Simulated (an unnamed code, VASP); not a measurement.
# Bi2Te5 in VASP and in the unnamed code

```xyz
7
Lattice="6.0510 0.0000 0.0000 -3.0255 5.2403 0.0000 0.0000 0.0000 8.1953" Properties=species:S:1:pos:R:3 pbc="T T T"
Bi    0.0000    0.0000    4.0977
Bi    0.0000    0.0000    0.0000
Te    3.0255    0.0000    4.0977
Te   -1.5128    2.6202    4.0977
Te    1.5128    2.6202    4.0977
Te    0.0000    3.4935    7.1947
Te    3.0255    1.7468    1.0006
```

Alike in both runs: task relaxation of cell and atoms; functional PBE; k mesh 3 × 3 × 2; occupations gaussian, width 0.2 eV; no spin polarisation.

|  | VASP | unnamed code |
| --- | --- | --- |
| version | VASP 6.6.1 | unnamed code |
| potentials or method | VASP PAW PBE potentials, release 64 (Bi_d, Te) | scalar-relativistic, plane waves, PAW |
| plane-wave cutoff (eV) | 600 | 420 |
| valence electrons in the cell | 60 | 110 |

The unnamed code gave:

- gap on the k mesh at the Fermi level, each at its own relaxed structure (eV): none
- relaxed volume (Å³/atom): 35.52
- relaxed length of the cell vector where the two differ most in proportion (Å): 6.830

Q: Which values does VASP return?

A: gap on the k mesh at the Fermi level, each at its own relaxed structure (eV): none; relaxed volume (Å³/atom): 35.59; relaxed length of the cell vector where the two differ most in proportion (Å): 6.871.

A gap of «none» marks a metal or a gap that the smearing closes. VASP's potentials hold 60 valence electrons a cell and the unnamed code's 110, so a difference there can come from the potentials and not from the codes.

The k mesh is coarse, so the values compare programs but aren't converged. Spin-orbit coupling is off throughout.

Time and hardware:

|  | VASP | unnamed code |
| --- | --- | --- |
| wall time | not given | 56 s |
| run on | 1 core | 1 thread |
| processor | Intel Xeon Platinum 8259CL (Skylake/Cascade Lake) | AMD EPYC 7R43 (Zen 3) |
| launch command | `mpirun -np 1 vasp_std > vasp.out` | `dft run input.yaml --threads 1 --pin off --max-ram 2560MiB --backend cpu --events-out ev --progress --plain --runs-dir out` |

Each run was timed once on a host shared with other jobs, which can slow it. The unnamed code's time covers its whole relaxation, of 6 steps. The unnamed code was a development build.
